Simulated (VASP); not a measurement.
Crystal: SnO2.

```
Sn O
1.0
    -1.63427    2.80060   -0.01831
     0.04961   -0.00731    5.42475
     4.89073    2.79362    0.04003
Sn O
2 4
Direct
  0.01310 0.97588 0.98591
  0.49016 0.05098 0.48385
  0.46865 0.18157 0.17131
  0.04691 0.15568 0.62933
  0.01329 0.85447 0.38546
  0.46790 0.78141 0.84413
```

- Program: VASP 6.6.1
- Task: relaxation of cell and atoms
- Functional: PBE
- Potentials or basis: VASP PAW PBE potentials, release 64 (Sn_d, O)
- Cutoff: 600 eV
- k mesh: 4 × 4 × 4
- Occupations: gaussian, width 0.1 eV
- Spin: no spin polarisation

At the start: pressure 13.9 GPa; volume 16.51 Å³/atom.

Problem. How do energy, volume and symmetry change on relaxing?

Solution. Over 24 steps the energy falls by 538.8 meV/atom and the volume is 16.28 Å³/atom (-1.4 %); space group P1 (No. 1, to 0.1 Å) before, C2/m (No. 12, to 0.1 Å).

Step by step:
| step | energy change (eV) | largest force (eV/Å) | pressure (GPa) | volume (Å³) |
| --- | --- | --- | --- | --- |
| 1 | 0.0000 | 11.0359 | 13.86 | 99.06 |
| 2 | -0.8225 | 2.3323 | -14.26 | 120.67 |
| 3 | -2.3148 | 2.2388 | -7.72 | 108.08 |
| 4 | -2.3272 | 2.2331 | -7.25 | 107.63 |
| 5 | -2.3352 | 2.2111 | -6.28 | 106.79 |
| 6 | -2.9671 | 1.0345 | 0.77 | 99.13 |
| 7 | -2.9702 | 1.1188 | 1.52 | 98.57 |
| 8 | -3.1200 | 0.6415 | -0.31 | 99.00 |
| 9 | -3.1307 | 0.6904 | -0.70 | 99.15 |
| 10 | -3.1826 | 0.4655 | 0.36 | 98.29 |
| 11 | -3.1859 | 0.5503 | 0.80 | 98.01 |
| 12 | -3.2060 | 0.3062 | -0.60 | 98.81 |
| 13 | -3.2061 | 0.2943 | -0.53 | 98.77 |
| 14 | -3.2165 | 0.2045 | 0.07 | 98.30 |
| 15 | -3.2175 | 0.3065 | 0.35 | 98.10 |
| 16 | -3.2256 | 0.1627 | -0.09 | 98.25 |
| 17 | -3.2268 | 0.1739 | -0.35 | 98.33 |
| 18 | -3.2311 | 0.1181 | 0.16 | 97.85 |
| 19 | -3.2312 | 0.1228 | 0.20 | 97.80 |
| 20 | -3.2323 | 0.0578 | -0.26 | 97.97 |
| 21 | -3.2323 | 0.0608 | -0.17 | 97.94 |
| 22 | -3.2327 | 0.0392 | 0.04 | 97.72 |
| 23 | -3.2327 | 0.0360 | 0.02 | 97.73 |
| 24 | -3.2328 | 0.0197 | -0.03 | 97.69 |

Final structure:
```cif
data_structure
_symmetry_space_group_name_H-M 'P 1'
_symmetry_Int_Tables_number 1
_cell_length_a 3.2327
_cell_length_b 5.4114
_cell_length_c 5.5967
_cell_angle_alpha 86.333
_cell_angle_beta 89.984
_cell_angle_gamma 90.947
_cell_volume 97.69
loop_
_atom_site_label
_atom_site_type_symbol
_atom_site_fract_x
_atom_site_fract_y
_atom_site_fract_z
_atom_site_occupancy
Sn1 Sn 0.00033 0.99997 0.99994 1
Sn2 Sn 0.49997 0.00008 0.49993 1
O1 O 0.50521 0.18754 0.15523 1
O2 O 0.00496 0.18739 0.65520 1
O3 O 0.99478 0.81258 0.34493 1
O4 O 0.49476 0.81243 0.84478 1
```

Caveat: the k points lie up to 0.49 Å⁻¹ apart in the final cell.

Timing: the PBE cell relaxation behind this (6 atoms in its input) took 24 min (wall time) on one MPI rank of Intel Xeon Platinum 8375C (Ice Lake). Launch command: `mpirun -np 1 vasp_std > vasp.out`. The host was shared with other jobs.
